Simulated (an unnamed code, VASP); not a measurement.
# Two plane-wave programs on NaIr2

```
CELL_PARAMETERS angstrom
5.13786 0.00000 0.00000
0.00000 5.13786 0.00000
0.00000 0.00000 4.87569
ATOMIC_POSITIONS crystal
Na 0.00000 0.00000 0.00000
Na 0.50000 0.50000 0.50000
Ir 0.34145 0.34145 0.00000
Ir 0.15855 0.84145 0.50000
Ir 0.65855 0.65855 0.00000
Ir 0.84145 0.15855 0.50000
```

Alike in both runs: functional PBE; k mesh 8 × 8 × 8; occupations gaussian, width 0.1 eV; no spin polarisation.

The unnamed code relaxed the structure, and its values are those at the end. VASP's run is a single point on that final structure, the one shown.

```csv
,VASP,unnamed code
version,VASP 6.6.1,unnamed code
potentials or method,"VASP PAW PBE potentials, release 64 (Na_pv, Ir)","scalar-relativistic, plane waves, PAW"
plane-wave cutoff (eV),520,420
valence electrons in the cell,50,86
```

|  | VASP | unnamed code | unnamed code less VASP |
| --- | --- | --- | --- |
| gap on the k mesh at the Fermi level (eV) | none | none | - |
| pressure (GPa) | 0.1 | 0.0 | -0.09 |
| rms of the force components (eV/Å) | 0.024 | 0.001 | -0.0229 |

A gap of «none» marks a metal or a gap that the smearing closes. VASP's potentials hold 50 valence electrons a cell and the unnamed code's 86, so a difference there can come from the potentials and not from the codes.

Spin-orbit coupling is off throughout.

How long it took:

|  | unnamed code | VASP |
| --- | --- | --- |
| wall time | 41 s | not given |
| run on | 1 thread | 1 core |
| processor | Intel Xeon 6975P-C (Granite Rapids) | virtual AMD Turin |
| launch command | `dft run input.yaml --threads 1 --pin off --max-ram 2560MiB --backend cpu --events-out ev --progress --plain --runs-dir out` | `mpirun -np 1 vasp_std > vasp.out` |

Each time is that of a single run on a shared host, so it is rough. The unnamed code's time covers its whole relaxation, of 3 steps. The unnamed code was a development build. These times show the scale of the cost.
